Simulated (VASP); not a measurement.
# RbTaS2 (P4/mmm) in VASP: further runs

RbTaS2 is run at these levels: PBE; tasks: single point, relaxation of cell and atoms.

Program: VASP 6.6.1. These are calculated values, not measurements. Logs are shortened: lines on timing, memory, paths and dates and some standing lists are left out, and cuts for length are marked.

### 1 The cell of the first run

The structure is tetragonal, space group P4/mmm (No. 123). Conventional cell: a = 4.832 Å, b = 4.832 Å, c = 4.464 Å, α = 90.00°, β = 90.00°, γ = 90.00°. Within 4.5 Å of Rb (site symmetry 4/mmm) lie 8 S at 3.29 Å and 8 Ta at 4.08 Å and 2 Rb at 4.46 Å. Within 3.2 Å of Ta (site symmetry 4/mmm) lie 4 S at 2.42 Å. S (site symmetry mmm) has 2 Ta at 2.42 Å and 4 Rb at 3.29 Å and 4 S at 3.42 Å within 3.5 Å.

### 2 Single point, PBE, collinear spin

Input file INCAR:

```
  PREC = Accurate
  ENCUT = 520
  EDIFF = 1E-6
  ISMEAR = 0
  SIGMA = 0.1
  LREAL = False
  LASPH = True
  NELM = 150
  ALGO = Normal
  ISIF = 2
  LWAVE = False
  LCHARG = True
  ISPIN = 2
  MAGMOM = 0 1 0 0
  LORBIT = 11
  LMAXMIX = 4
  GGA = PE
  LELF = True
  LVHAR = True
  NBANDS = 28
```

Input file KPOINTS:

```
Automatic mesh
0
Gamma
  4 4 4
```

Input file POSCAR:

```
RbTaS2
1.0
    4.8321247988      0.0000000000      0.0000000000
    0.0000000000      4.8321247988      0.0000000000
    0.0000000000      0.0000000000      4.4640053223
Rb Ta S
1 1 2
Direct
    0.5000000000      0.5000000000      0.5000000000
    0.0000000000      0.0000000000      0.0000000000
    0.5000000000      0.0000000000      0.0000000000
    0.0000000000      0.5000000000      0.0000000000
```

Potentials or basis: VASP PAW PBE potentials, release 64 (Rb_sv, Ta_pv, S).

Launch:

```
$ cat potpaw_PBE.64/Rb_sv/POTCAR potpaw_PBE.64/Ta_pv/POTCAR potpaw_PBE.64/S/POTCAR > POTCAR
$ mpirun -np 1 vasp_std > vasp.out
```

OUTCAR:

```text
PREC = Accurate
   ENCUT = 520
   EDIFF = 1E-6
   ISMEAR = 0
   LREAL = False
   LASPH = True
   NELM = 150
   ISIF = 2
   ISPIN = 2
   LORBIT = 11
   GGA = PE

 ion  position               nearest neighbor table
   1  0.500  0.500  0.500-   3 3.29   4 3.29   3 3.29   4 3.29   3 3.29   3 3.29   4 3.29   4 3.29
                             2 4.08   2 4.08   2 4.08   2 4.08   2 4.08   2 4.08   2 4.08   2 4.08
   2  0.000  0.000  0.000-   3 2.42   4 2.42   4 2.42   3 2.42   1 4.08   1 4.08   1 4.08   1 4.08
                             1 4.08   1 4.08   1 4.08   1 4.08
   3  0.500  0.000  0.000-   2 2.42   2 2.42   1 3.29   1 3.29   1 3.29   1 3.29
   4  0.000  0.500  0.000-   2 2.42   2 2.42   1 3.29   1 3.29   1 3.29   1 3.29

  LATTYP: Found a simple tetragonal cell.
 ALAT       =     4.8321247988
 C/A-ratio  =     0.9238183011

  Lattice vectors:

 A1 = (   4.8321247988,   0.0000000000,   0.0000000000)
 A2 = (   0.0000000000,   4.8321247988,   0.0000000000)
 A3 = (   0.0000000000,   0.0000000000,   4.4640053223)

Analysis of symmetry for initial positions (statically):
=====================================================================
 Subroutine PRICEL returns:
 Original cell was already a primitive cell.

 Routine SETGRP: Setting up the symmetry group for a
 simple tetragonal supercell.

 Subroutine GETGRP returns: Found 16 space group operations
 (whereof 16 operations were pure point group operations)
 out of a pool of 16 trial point group operations.

The static configuration has the point symmetry D_4h.

Analysis of symmetry for dynamics (positions and initial velocities):
=====================================================================
 Subroutine PRICEL returns:
 Original cell was already a primitive cell.

 Routine SETGRP: Setting up the symmetry group for a
 simple tetragonal supercell.

 Subroutine GETGRP returns: Found 16 space group operations
 (whereof 16 operations were pure point group operations)
 out of a pool of 16 trial point group operations.

The dynamic configuration has the point symmetry D_4h.

Analysis of structural, dynamic, and magnetic symmetry:
=====================================================================
 Subroutine PRICEL returns:
 Original cell was already a primitive cell.

 Routine SETGRP: Setting up the symmetry group for a
 simple tetragonal supercell.

 Subroutine GETGRP returns: Found 16 space group operations
 (whereof 16 operations were pure point group operations)
 out of a pool of 16 trial point group operations.

The overall configuration has the point symmetry D_4h.

 Subroutine INISYM returns: Found 16 space group operations
 (whereof 16 operations are pure point group operations),
 and found     1 'primitive' translations

----------------------------------------------------------------------------------------

                                     Primitive cell

  volume of cell :     104.2320

  direct lattice vectors                    reciprocal lattice vectors
     4.832124799  0.000000000  0.000000000     0.206948297  0.000000000  0.000000000
     0.000000000  4.832124799  0.000000000     0.000000000  0.206948297  0.000000000
     0.000000000  0.000000000  4.464005322     0.000000000  0.000000000  0.224014070

  length of vectors
     4.832124799  4.832124799  4.464005322     0.206948297  0.206948297  0.224014070

  position of ions in fractional coordinates (direct lattice)
     0.500000000  0.500000000  0.500000000
     0.000000000  0.000000000  0.000000000
     0.500000000  0.000000000  0.000000000
     0.000000000  0.500000000  0.000000000

  ion indices of the primitive-cell ions
   primitive index   ion index
                 1           1
                 2           2
                 3           3
                 4           4

----------------------------------------------------------------------------------------

 KPOINTS: Automatic mesh

Automatic generation of k-mesh.
 Grid dimensions read from file:
 generate k-points for:    4    4    4

 Generating k-lattice:

  Cartesian coordinates                     Fractional coordinates (reciprocal lattice)
     0.051737074  0.000000000  0.000000000     0.250000000  0.000000000  0.000000000
     0.000000000  0.051737074  0.000000000     0.000000000  0.250000000  0.000000000
     0.000000000  0.000000000  0.056003517     0.000000000  0.000000000  0.250000000

  Length of vectors
     0.051737074  0.051737074  0.056003517

  Shift w.r.t. Gamma in fractional coordinates (k-lattice)
     0.000000000  0.000000000  0.000000000

 Subroutine IBZKPT returns following result:
 ===========================================

 Found     18 irreducible k-points:

 Following reciprocal coordinates:
            Coordinates               Weight
  0.000000  0.000000  0.000000      1.000000
  0.250000  0.000000  0.000000      4.000000
  0.500000  0.000000  0.000000      2.000000
  0.250000  0.250000  0.000000      4.000000
  0.500000  0.250000  0.000000      4.000000
  0.500000  0.500000  0.000000      1.000000
[... 10 lines left out ...]
  0.500000  0.250000  0.500000      4.000000
  0.500000  0.500000  0.500000      1.000000
   k-points           NKPTS =     18   k-points in BZ     NKDIM =     18   number of bands    NBANDS=     28
   number of dos      NEDOS =    301   number of ions     NIONS =      4
   total plane-waves  NPLWV =  46656
   dimension x,y,z NGX =    36 NGY =   36 NGZ =   36
   dimension x,y,z NGXF=    72 NGYF=   72 NGZF=   72
   ions per type =               1   1   2
   NGX,Y,Z   is equivalent  to a cutoff of  12.39, 12.39, 13.41 a.u.
   NGXF,Y,Z  is equivalent  to a cutoff of  24.77, 24.77, 26.81 a.u.
 SYSTEM =  unknown system
   PREC   = accura    normal or accurate (medium, high low for compatibility)
   ISTART =      0    job   : 0-new  1-cont  2-samecut
   ICHARG =      2    charge: 1-file 2-atom 10-const
   ISPIN  =      2    spin polarized calculation?
   LNONCOLLINEAR =      F non collinear calculations
   LSORBIT =      F    spin-orbit coupling
   LASPH  =      T    aspherical Exc in radial PAW
   ENCUT  =  520.0 eV  38.22 Ry    6.18 a.u.   8.98  8.98  8.30*2*pi/ulx,y,z
   NELM   =    150;   NELMIN=  2; NELMDL= -5     # of ELM steps
   EDIFF  = 0.1E-05   stopping-criterion for ELM
   LREAL  =      F    real-space projection
   EDIFFG = 0.1E-04   stopping-criterion for IOM
   NSW    =      0    number of steps for IOM
   IBRION =     -1    ionic relax: 0-MD 1-quasi-New 2-CG
   NFREE  =      0    steps in history (QN), initial steepest desc. (CG)
   ISIF   =      2    stress and relaxation
   ISYM   =      2    0-nonsym 1-usesym 2-fastsym
   POTIM  = 0.5000    time-step for ionic-motion
   TEBEG  =    0.0;   TEEND  =   0.0 temperature during run
   PSTRESS=    0.0 pullay stress
   NELECT =      32.0000    total number of electrons
   NUPDOWN=      -1.0000    fix difference up-down
   EMIN   =  10.00;   EMAX   =-10.00  energy-range for DOS
   EFERMI =   0.00;   METHOD = LEGACY
   ISMEAR =     0;   SIGMA  =   0.10  broadening in eV -4-tet -1-fermi 0-gaus
   EFERMI_NEDOS =   21; number of points for ismear=-14 and -15
   IALGO  =     38    algorithm
   IMIX   =      4    mixing-type and parameters
     AMIX     =   0.40;   BMIX     =  1.00
     AMIX_MAG =   1.60;   BMIX_MAG =  1.00
  volume/ion in A,a.u.               =      26.06       175.85
  Fermi-wavevector in a.u.,A,eV,Ry     =   1.104395  2.087004 16.594872  1.219689
  Thomas-Fermi vector in A             =   2.240867
   LORBIT       =     11    0 simple, 1 ext, 2 COOP (PROOUT), +10 PAW based schemes
   GGA     = PE    functional components
   LHFCALC =     F    Hartree Fock is set to
   AEXX    =    0.0000 exact exchange contribution
   IVDW    =     0    specifies the selected vdW correction
   LEPSILON=     F    determine dielectric tensor
   LRPA    =     F    only Hartree local field effects (RPA)
 spin polarized calculation
 Gauss-broadening in eV      SIGMA  =   0.10
  energy-cutoff  :      520.00
  volume of cell :      104.23
 maximum number of plane-waves:      2840
 NGX is ok and might be reduce to    36

 number of electron      31.9999997 magnetization       0.7826359

 Free energy of the ion-electron system (eV)
  ---------------------------------------------------
  ext. energy  EPLUGINS =         0.00000000
  ---------------------------------------------------
  free energy    TOTEN  =       -23.37070256 eV

  energy without entropy =      -23.35643757  energy(sigma->0) =      -23.36357007

 E-fermi :   2.9706     XC(G=0):  -9.1706

 val. band max:        2.9654859811   @ k =   0.5000   0.2500   0.2500
 cond. band min:       3.0015428963   @ k =   0.5000   0.2500   0.5000
 fundamental gap:      0.0360569152
 Fermi energy:         2.9705502996

 spin component 1

 k-point     1 :       0.0000    0.0000    0.0000
  band No.  band energies     occupation
      1     -32.6749      1.00000
      2     -32.6749      1.00000
      3     -32.5568      1.00000
      4     -23.2549      1.00000
      5     -10.7011      1.00000
      6      -9.7224      1.00000
[... 20 lines left out ...]
     27      10.7047      0.00000
[... 504 lines left out ...]
      5      -9.5009      1.00000
      6      -9.5009      1.00000
[... 20 lines left out ...]
     27      11.9678      0.00000
     28      12.0088      0.00000
 Fermi energy:         2.9705502996

 spin component 2

 k-point     1 :       0.0000    0.0000    0.0000
  band No.  band energies     occupation
      1     -32.4244      1.00000
      2     -32.4244      1.00000
      3     -32.0986      1.00000
      4     -23.2516      1.00000
      5     -10.7001      1.00000
      6      -9.7323      1.00000
[... 20 lines left out ...]
     27      10.7791      0.00000
[... 505 lines left out ...]
      6      -9.5237      1.00000
[... 20 lines left out ...]
     27      12.0636      0.00000
     28      12.1195      0.00000

------------------------ aborting loop because EDIFF is reached ----------------------------------------

  FORCE on cell =-STRESS in cart. coord.  units (eV):
  Direction    XX          YY          ZZ          XY          YZ          ZX
  --------------------------------------------------------------------------------------
  -------------------------------------------------------------------------------------
  Total       -0.0167619     -0.0167619      0.0736371      0.0000000     -0.0000000     -0.0000000
  in kB       -0.2576509     -0.2576509      1.1318946      0.0000000     -0.0000000     -0.0000000
  external PRESSURE =       0.2055309 kB  Pullay stress =       0.0000000 kB

 VOLUME and BASIS-vectors are now :
 -----------------------------------------------------------------------------
  energy-cutoff  :      520.00
  volume of cell :      104.23
      direct lattice vectors                 reciprocal lattice vectors
     4.832124799  0.000000000  0.000000000     0.206948297  0.000000000  0.000000000
     0.000000000  4.832124799  0.000000000     0.000000000  0.206948297  0.000000000
     0.000000000  0.000000000  4.464005322     0.000000000  0.000000000  0.224014070

 POSITION                                       TOTAL-FORCE (eV/Angst)
 -----------------------------------------------------------------------------------
      2.41606      2.41606      2.23200         0.000000      0.000000      0.000000
      0.00000      0.00000      0.00000         0.000000      0.000000      0.000000
      2.41606      0.00000      0.00000         0.000000      0.000000      0.000000
      0.00000      2.41606      0.00000         0.000000      0.000000      0.000000
 -----------------------------------------------------------------------------------
    total drift:                                0.000000      0.000000     -0.000000

  FREE ENERGIE OF THE ION-ELECTRON SYSTEM (eV)
  ---------------------------------------------------
  free  energy   TOTEN  =       -23.3707025630 eV

  energy  without entropy=      -23.3564375714  energy(sigma->0) =      -23.36357007

 total charge

# of ion       s       p       d       tot
------------------------------------------
    1        1.944   5.352   0.041   7.337
    2        0.293   6.135   2.231   8.659
    3        1.327   2.445   0.000   3.772
    4        1.327   2.445   0.000   3.772
--------------------------------------------------
tot          4.890  16.377   2.272  23.539

 magnetization (x)

# of ion       s       p       d       tot
------------------------------------------
    1       -0.000   0.002   0.002   0.003
    2        0.024   0.007   0.476   0.507
    3       -0.002  -0.028   0.000  -0.029
    4       -0.002  -0.028   0.000  -0.029
--------------------------------------------------
tot          0.020  -0.046   0.477   0.451
```

It took 40 s on 1 thread of Intel Xeon 6975P-C (Granite Rapids), shared host; peak memory 0.29 GiB.

What came out:

| Quantity | Value |
| --- | --- |
| Free energy | -23.3707 eV |
| Pressure | 0.0 GPa |
| Net moment | 0.78 μB per cell |
| Site moments | Rb +0.00; Ta +0.51; S -0.03 μB |
| Valence electrons inside the program's atomic spheres | Rb 7.34; Ta 8.66; S 3.77 |

Levels at points of the mesh, in eV from the Fermi level:
Spin up:
| k point | band 13 | band 14 | band 15 | band 16 | band 17 | band 18 | band 19 | band 20 |
| --- | --- | --- | --- | --- | --- | --- | --- | --- |
| (0.00, 0.00, 0.00) | -1.80 | -1.59 | -1.36 | -1.36 | -0.93 | -0.29 | -0.29 | 1.55 |
| (0.50, 0.00, 0.00) | -3.15 | -2.81 | -2.58 | -1.21 | -0.19 | 1.97 | 2.17 | 2.32 |
| (0.50, 0.50, 0.00) | -3.40 | -3.40 | -1.19 | -0.67 | 2.29 | 2.29 | 2.42 | 4.76 |
| (0.00, 0.00, 0.50) | -2.56 | -1.51 | -1.51 | -0.84 | -0.60 | -0.60 | 0.67 | 1.67 |
| (0.50, 0.00, 0.50) | -3.14 | -2.80 | -2.25 | -0.71 | 0.68 | 1.91 | 2.04 | 2.29 |
| (0.50, 0.50, 0.50) | -3.51 | -3.51 | -0.56 | 0.68 | 0.77 | 2.17 | 2.17 | 2.74 |
Spin down:
```
           k point  band 14  band 15  band 16  band 17  band 18  band 19
(0.00, 0.00, 0.00)    -1.37    -1.37    -0.93    -0.71     0.27     0.27
(0.50, 0.00, 0.00)    -2.83    -2.59    -0.50     0.38     2.14     2.37
(0.50, 0.50, 0.00)    -3.28    -0.71    -0.50     2.63     2.75     2.75
(0.00, 0.00, 0.50)    -1.51    -1.51    -0.61    -0.04    -0.04     1.37
(0.50, 0.00, 0.50)    -2.77    -2.27    -0.16     1.37     2.09     2.49
(0.50, 0.50, 0.50)    -3.37    -0.60     1.15     1.52     2.63     2.63
```

Caveat: a moment this small can come from the mesh or the smearing; spin-orbit coupling is left out, which moves the levels of the heavy elements.

### 3 Relaxation of cell and atoms, PBE, collinear spin

This run uses another cell than the first one, of 30.04 Å³/atom.

Input file INCAR:

```
PREC = Accurate
ENCUT = 600
EDIFF = 1E-6
ISMEAR = 0
SIGMA = 0.1
LREAL = False
LASPH = True
NELM = 150
ALGO = Normal
ISIF = 3
LWAVE = False
LCHARG = False
ISPIN = 2
MAGMOM = 0 1 0 0
LORBIT = 11
LMAXMIX = 4
GGA = PE
IBRION = 2
NSW = 90
EDIFFG = -0.04
```

Input file KPOINTS:

```
regular mesh
0
Gamma
  4 4 4
```

Input file POSCAR:

```
RbTaS2
1.0
    4.9500000000      0.0000000000      0.0000000000
    0.0000000000      4.9500000000      0.0000000000
    0.0000000000      0.0000000000      4.9040289600
Rb Ta S
1 1 2
Direct
    0.5000000000      0.5000000000      0.5000000000
    0.0000000000      0.0000000000      0.0000000000
    0.5000000000      0.0000000000      0.0000000000
    0.0000000000      0.5000000000      0.0000000000
```

Potentials or basis: VASP PAW PBE potentials, release 64 (Rb_sv, Ta_pv, S).

Launch:

```
$ cat potpaw_PBE.64/Rb_sv/POTCAR potpaw_PBE.64/Ta_pv/POTCAR potpaw_PBE.64/S/POTCAR > POTCAR
$ mpirun -np 1 vasp_std > vasp.out
```

Run time: 5.7 min. Hardware: 1 thread of Intel Xeon 6975P-C (Granite Rapids), shared host; peak memory 0.34 GiB.

Results (log left out):

| Quantity | Value |
| --- | --- |
| Free energy | -23.3723 eV |
| Relaxed volume | 26.28 Å³/atom |
| Relaxed cell | a = 4.829 Å, b = 4.829 Å, c = 4.508 Å, α = 90.00°, β = 90.00°, γ = 90.00° |
| Space group after relaxing (to 0.1 Å) | P4/mmm (No. 123) |
| Energy gained by relaxing | 44.3 meV/atom |
| Ionic steps | 10 |
| Pressure after relaxing | 0.0 GPa |
| Net moment | 0.77 μB per cell |
| Site moments | Rb +0.00; Ta +0.50; S -0.03 μB |
| Valence electrons inside the program's atomic spheres | Rb 7.33; Ta 8.66; S 3.77 |

The path:
```
step  energy change (eV)  largest force (eV/Å)  pressure (GPa)  volume (Å³)
   1              0.0000                0.0000           -4.59       120.16
   2             -0.0276                0.0000            4.84       105.76
   3             -0.1475                0.0000           -0.31       112.20
   4             -0.1475                0.0000           -0.20       112.04
   5             -0.1536                0.0000           -0.17       111.21
   6             -0.1679                0.0000           -0.05       108.69
   7             -0.1763                0.0000            0.36       103.61
   8             -0.1771                0.0000            0.23       104.84
   9             -0.1737                0.0000           -0.84       106.04
  10             -0.1774                0.0000           -0.02       105.11
```

Final structure:
```xyz
4
Lattice="4.8286 0.0000 0.0000 0.0000 4.8286 0.0000 0.0000 0.0000 4.5080" Properties=species:S:1:pos:R:3 pbc="T T T"
Rb    2.4143    2.4143    2.2540
Ta    0.0000    0.0000    0.0000
S     2.4143    0.0000    0.0000
S     0.0000    2.4143    0.0000
```

Levels at points of the mesh, in eV from the Fermi level:
Spin up:
| k point | band 12 | band 13 | band 14 | band 15 | band 16 | band 17 | band 18 | band 19 | band 20 | band 21 |
| --- | --- | --- | --- | --- | --- | --- | --- | --- | --- | --- |
| (0.00, 0.00, 0.00) | -2.66 | -1.82 | -1.56 | -1.36 | -1.36 | -0.92 | -0.30 | -0.30 | 1.56 | 2.67 |
| (0.50, 0.00, 0.00) | -3.27 | -3.18 | -2.80 | -2.61 | -1.18 | -0.21 | 1.99 | 2.19 | 2.32 | 3.60 |
| (0.50, 0.50, 0.00) | -5.18 | -3.43 | -3.43 | -1.17 | -0.65 | 2.29 | 2.29 | 2.43 | 4.67 | 5.14 |
| (0.00, 0.00, 0.50) | -3.93 | -2.54 | -1.50 | -1.50 | -0.84 | -0.59 | -0.59 | 0.62 | 1.68 | 3.24 |
| (0.50, 0.00, 0.50) | -3.75 | -3.14 | -2.80 | -2.26 | -0.70 | 0.63 | 1.92 | 2.06 | 2.30 | 2.60 |
| (0.50, 0.50, 0.50) | -4.48 | -3.51 | -3.51 | -0.55 | 0.70 | 0.71 | 2.19 | 2.19 | 2.74 | 5.03 |
Spin down:
| k point | band 12 | band 13 | band 14 | band 15 | band 16 | band 17 | band 18 | band 19 | band 20 | band 21 |
| --- | --- | --- | --- | --- | --- | --- | --- | --- | --- | --- |
| (0.00, 0.00, 0.00) | -2.64 | -1.86 | -1.37 | -1.37 | -0.93 | -0.71 | 0.25 | 0.25 | 1.75 | 2.83 |
| (0.50, 0.00, 0.00) | -3.22 | -3.05 | -2.82 | -2.61 | -0.48 | 0.36 | 2.15 | 2.38 | 2.76 | 3.70 |
| (0.50, 0.50, 0.00) | -5.15 | -3.31 | -3.31 | -0.69 | -0.48 | 2.64 | 2.75 | 2.75 | 5.07 | 5.33 |
| (0.00, 0.00, 0.50) | -3.90 | -2.57 | -1.50 | -1.50 | -0.62 | -0.04 | -0.04 | 1.31 | 1.88 | 3.49 |
| (0.50, 0.00, 0.50) | -3.71 | -3.10 | -2.77 | -2.29 | -0.16 | 1.32 | 2.10 | 2.50 | 2.54 | 3.08 |
| (0.50, 0.50, 0.50) | -4.44 | -3.38 | -3.38 | -0.58 | 1.15 | 1.46 | 2.63 | 2.63 | 2.95 | 5.07 |

Caveat: a moment this small can come from the mesh or the smearing; spin-orbit coupling is left out, which moves the levels of the heavy elements.
